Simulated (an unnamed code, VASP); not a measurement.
One calculation of Sn, two programs

INCAR

```
ALGO = Fast
EDIFF = 1E-6
EDIFFG = -0.005
ENCUT = 600
GGA = PS
IBRION = 2
ISIF = 3
ISMEAR = 0
LASPH = T
LCHARG = F
LREAL = F
LWAVE = F
NELM = 60
NSW = 100
PREC = Accurate
SIGMA = 0.1
```

KPOINTS

```
k-points
0
Gamma
  14 14 14
```

The input POSCAR:

```
Sn
1.0
   -2.9401404553      2.9401404553      1.5993019889
    2.9401404553     -2.9401404553      1.5993019889
    2.9401404553      2.9401404553     -1.5993019889
Sn
2
Direct
    0.7500000000      0.2500000000      0.5000000000
    0.0000000000      0.0000000000      0.0000000000
```

Input for the unnamed code:

```yaml
crystal:
  lattice:
    - [-2.9401404553, 2.9401404553, 1.5993019889]
    - [2.9401404553, -2.9401404553, 1.5993019889]
    - [2.9401404553, 2.9401404553, -1.5993019889]
  atoms:
    - { symbol: Sn, position: [0.75, 0.25, 0.5] }
    - { symbol: Sn, position: [0.0, 0.0, 0.0] }
basis:
  ecutwfc: 420
kpoints:
  mp_grid: { grid: [14, 14, 14] }
hamiltonian:
  xc: pbesol
scf:
  occupations: { method: gaussian, width: 0.1 }
output:
  forces: true
  stress: true
  eigenvalues: true
relax:
  adjacent_minimum: "off"
  f_tol: 0.005
  max_steps: 80
  cell: { stress_tol: 0.05 }
```

Alike in both runs: task relaxation of cell and atoms; functional PBEsol; k mesh 14 × 14 × 14; occupations gaussian, width 0.1 eV; no spin polarisation.

|  | VASP | unnamed code |
| --- | --- | --- |
| version | VASP 6.6.1 | unnamed code |
| potentials or method | VASP PAW PBE potentials, release 64 (Sn_d) | scalar-relativistic, plane waves, PAW |
| plane-wave cutoff (eV) | 600 | 420 |
| valence electrons in the cell | 28 | 28 |

The unnamed code gave:

- gap on the k mesh at the Fermi level, each at its own relaxed structure (eV): none
- relaxed volume (Å³/atom): 26.88
- relaxed length of the cell vector where the two differ most in proportion (Å): 4.411

Problem. What did VASP give for the same quantities?

Solution. gap on the k mesh at the Fermi level, each at its own relaxed structure (eV): none; relaxed volume (Å³/atom): 26.87; relaxed length of the cell vector where the two differ most in proportion (Å): 4.409.

VASP's potentials were made for PBE, not for PBEsol. A gap of «none» marks a metal or a gap that the smearing closes.

Run times:

- unnamed code: 71 s of wall time on 1 thread of an Intel Xeon at 2.7 GHz, started by `dft run input.yaml --threads 1 --pin off --max-ram 2560MiB --backend cpu --events-out ev --progress --plain --runs-dir out`.

Each run was timed once on a host shared with other jobs, which can slow it. The unnamed code's time covers its whole relaxation, of 5 steps. The unnamed code was a development build.
